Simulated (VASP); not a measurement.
Wanted: the native input for a VASP 6.6.1 run.

```
Task                   : single point
Functional             : LDA
Potentials or basis    : VASP PAW LDA potentials, release 64 (Sb)
Cutoff                 : 400 eV
k mesh                 : 9 × 9 × 1
Occupations            : gaussian, width 0.02 eV
Spin                   : no spin polarisation
Dipole correction      : yes
Further INCAR settings : ALGO = Normal; EDIFF = 1e-06; NBANDS = 18; NELMDL = -8
```

The structure of Sb lies in POSCAR:

```
Sb
1.0
    4.1966078780      0.0000000000      0.0000000000
   -2.0983039390      3.6343690320      0.0000000000
    0.0000000000      0.0000000000     30.9397308300
Sb
4
Direct
    0.3333333333      0.6666666667      0.4627168776
    0.0000000000      0.0000000000      0.4116045087
    1.0000000000      1.0000000000      0.5883954913
    0.6666666667      0.3333333333      0.5372831224
```

These files were run (other wordings do the same):

INCAR

```
SYSTEM = Sb
PREC     = Accurate       ! precision mode
ENCUT    = 400            ! plane-wave cutoff, eV
EDIFF    = 1E-6           ! SCF threshold, eV
ISMEAR   = 0              ! smearing method
SIGMA    = 0.02           ! smearing width, eV
LREAL    = .FALSE.        ! projectors in reciprocal space
LASPH    = .TRUE.         ! aspherical terms in the spheres
NELM     = 120            ! most SCF steps
ALGO     = Normal         ! electronic algorithm
ISIF     = 2              ! what is computed and relaxed
LWAVE    = .FALSE.        ! write WAVECAR
LCHARG   = .FALSE.        ! write CHGCAR
LDIPOL   = .TRUE.       
IDIPOL   = 3            
DIPOL    = 0.5 0.5 0.500
NBANDS   = 18             ! bands
GGA_COMPAT= .FALSE.      
NELMDL   = -8
```

KPOINTS

```
regular mesh
0
G
  9 9 1
  0 0 0
```

Potentials or basis: VASP PAW LDA potentials, release 64 (Sb).

Launch:

```bash
$ cat potpaw_LDA.64/Sb/POTCAR > POTCAR
$ mpirun -np 1 vasp_std > vasp.out
```

Results of the run:

```yaml
Largest_force: 0.255 eV/Å
```

Run time: 2.1 min on 1 thread of Intel Xeon 8481C (shared host), peak memory 0.31 GiB.
